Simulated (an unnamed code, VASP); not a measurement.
Two plane-wave programs on SrOs

```
CELL_PARAMETERS angstrom
3.58479 0.00000 0.00000
0.00000 3.58479 0.00000
0.00000 0.00000 3.58479
ATOMIC_POSITIONS crystal
Sr 0.00000 0.00000 0.00000
Os 0.50000 0.50000 0.50000
```

Alike in both runs: task single point; functional r2SCAN; k mesh 10 × 10 × 10; occupations gaussian, width 0.05 eV; no spin polarisation; Hubbard terms Os d U = 3.0 eV.

|  | VASP | unnamed code |
| --- | --- | --- |
| version | VASP 6.6.1 | unnamed code |
| potentials or method | VASP PAW PBE potentials, release 64 (Sr_sv, Os_sv_GW) | scalar-relativistic, plane waves, PAW |
| plane-wave cutoff (eV) | 620 | 500 |
| valence electrons in the cell | 26 | 26 |

|  | VASP | unnamed code | unnamed code less VASP |
| --- | --- | --- | --- |
| gap on the k mesh at the Fermi level (eV) | none | none | - |
| pressure (GPa) | 1.5 | 0.8 | -0.62 |

VASP's potentials were made for PBE, not for r2SCAN. The programs project onto different local orbitals, so the same U acts differently, and such runs can settle in different states. A gap of «none» marks a metal or a gap that the smearing closes. The unnamed code's warnings: filled band counts differ across k points.

Spin-orbit coupling is off throughout.

Cost of the runs:

|  | VASP | unnamed code |
| --- | --- | --- |
| wall time | not given | 15 s |
| run on | 1 core | 2 threads |
| processor | AMD EPYC 9R45 (Zen 5) | Arm Neoverse V1 |
| launch command | `mpirun -np 1 vasp_std > vasp.out` | `dft run input.yaml --threads 2 --pin off --max-ram 2662MiB --backend cpu --events-out ev --progress --plain --runs-dir out` |

Each time is that of a single run on a shared host, so it is rough. A run may also have computed things that aren't shown. The unnamed code was a development build.
